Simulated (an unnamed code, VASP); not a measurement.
# SiC: VASP beside the unnamed code

```
CELL_PARAMETERS angstrom
3.07892 0.00000 0.00000
-1.53946 2.66642 0.00000
0.00000 0.00000 15.10696
ATOMIC_POSITIONS crystal
Si 0.33333 0.66667 0.83300
Si 0.66667 0.33333 0.33300
Si 0.66667 0.33333 0.66650
Si 0.33333 0.66667 0.16650
Si 0.00000 0.00000 0.49972
Si 0.00000 0.00000 0.99972
C 0.00000 0.00000 0.87437
C 0.00000 0.00000 0.37437
C 0.33333 0.66667 0.70800
C 0.66667 0.33333 0.20800
C 0.66667 0.33333 0.54151
C 0.33333 0.66667 0.04151
```

Alike in both runs: functional PBEsol; k mesh 12 × 12 × 2; occupations gaussian, width 0.02 eV; no spin polarisation.

The unnamed code relaxed the structure, and its values are those at the end. VASP's run is a single point on that final structure, the one shown.

|  | VASP | unnamed code |
| --- | --- | --- |
| version | VASP 6.6.1 | unnamed code |
| potentials or method | VASP PAW PBE potentials, release 64 (Si, C) | scalar-relativistic, plane waves, PAW |
| plane-wave cutoff (eV) | 600 | 420 |
| valence electrons in the cell | 48 | 48 |

|  | VASP | unnamed code | unnamed code less VASP |
| --- | --- | --- | --- |
| gap on the k mesh at the Fermi level (eV) | 1.91 | 1.92 | +0.008 |
| least direct gap on the mesh (eV) | 3.02 | 3.03 | +0.011 |
| pressure (GPa) | 0.2 | 0.0 | -0.21 |

VASP's potentials were made for PBE, not for PBEsol, and the unnamed code warns of the same on its side. The functional is the same, so the differences come from potentials, cutoffs and numerics.

Time and hardware:

|  | VASP | unnamed code |
| --- | --- | --- |
| wall time | not given | 18 s |
| run on | 1 core | 4 threads |
| processor | virtual AMD Turin | Intel Xeon at 2.3 GHz |
| launch command | `mpirun -np 1 vasp_std > vasp.out` | `dft run input.yaml --threads 4 --pin off --max-ram 6144MiB --backend cpu --events-out ev --progress --plain --runs-dir out` |

Each time is that of a single run on a host shared with other jobs, which can slow it. The unnamed code's time covers its whole relaxation, of 5 steps. The unnamed code was a development build. These times show the scale of the cost.
